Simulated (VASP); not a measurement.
A run of VASP 6.6.1 is set up as follows.

File INCAR:

```
PREC     = Accurate       # precision mode
ENCUT    = 520            # plane-wave cutoff, eV
EDIFF    = 1E-6           # SCF threshold, eV
ISMEAR   = -1             # smearing method
SIGMA    = 0.01           # smearing width, eV
LREAL    = Auto         
LASPH    = T              # aspherical terms in the spheres
NELM     = 200            # most SCF steps
ALGO     = Normal         # electronic algorithm
ISIF     = 2              # what is computed and relaxed
LWAVE    = F              # write WAVECAR
LCHARG   = F              # write CHGCAR
ISPIN    = 2              # spin polarisation
MAGMOM   = 0.01 0.01 0.03 0.03 0.03 0.03 0.03 0.09 0.03 0.03 0.09 0.03 0.01 0.03 0.09 0.01 0.03 0.13 0.03 0.04 0.13 0.13 0.04 0.04 0.03 0.04 0.01 0.01 0.04 0.04 0.02 # initial moments
LORBIT   = 11             # projections on sites
NUPDOWN  = 2.0            # fixed moment
GGA      = PE             # functional
NELECT   = 124.0        
NBANDS   = 88             # bands
GGA_COMPAT= F
```

The input KPOINTS:

```
Automatic mesh
0
Gamma
  1 1 1
```

POSCAR

```
PC30
1.0
   -3.5716218665      3.5716218665      3.5716218665
    3.5716218665     -3.5716218665      3.5716218665
    3.5716218665      3.5716218665     -3.5716218665
C P
30 1
Direct
    0.0058532354      0.0087149935      0.0052830237
    0.0058580317      0.2553585563      0.7586543505
    0.0043809889      0.5041113641      0.5073700088
    0.0043736977      0.7574334863      0.2540410658
    0.2541065658      0.0039166713      0.7538535332
    0.2546090613      0.2538680958      0.5073680708
    0.2546082213      0.7574294924      0.0037981965
    0.4937533650      0.0073127124      0.4931796788
    0.5079449178      0.2538649746      0.2540367929
    0.5079408982      0.5041048967      0.0038022621
    0.4937495546      0.7432417145      0.7572393688
    0.7544309842      0.0039246060      0.2535365114
    0.7592116022      0.2553418076      0.0052720609
    0.7544300306      0.5036082985      0.7538596587
    0.7578031859      0.7432542166      0.4931875601
    0.0002817952      0.0027693336      0.7527040241
    0.0044977625      0.2539937097      0.5037653833
   -0.0013012585      0.5138617451      0.2637945409
    0.0044918863      0.7538337618      0.0039219767
    0.2510086867      0.0046987680      0.5033769294
    0.2643646987      0.2482092649      0.2637916414
    0.2643642565      0.5138597722     -0.0018467624
    0.2510093816      0.7534370227      0.7546287552
    0.5039511390      0.0047062476      0.2504354644
    0.5043354525      0.2539843510      0.0039174953
    0.5039478451      0.5005090101      0.7546433396
    0.7532883658      0.0027846718     -0.0002777041
    0.7532885655      0.2497943179      0.7527172129
    0.7552206396      0.5005159737      0.5033832343
    0.7552156935      0.7534471591      0.2504447931
    0.3917345648      0.6411723566      0.3911181905
```

Potentials or basis: VASP PAW PBE potentials, release 64 (C, P).

Command:

```sh
$ cat potpaw_PBE.64/C/POTCAR potpaw_PBE.64/P/POTCAR > POTCAR
$ mpirun -np 1 vasp_gam > vasp.out
```

(1) What does it give for the largest force?

Results:

(1) 0.751 eV/Å.

Caveat: the k points lie up to 1.24 Å⁻¹ apart; the cell carries a net charge on a neutralising background, which shifts energy and pressure; the total moment is fixed, so each spin has its own Fermi level.

The PBE single point behind this (31 atoms in its input) took 73 s (wall time) on one MPI rank of Intel Xeon Platinum 8488C (Sapphire Rapids). The host was shared with other jobs, which can slow a run.
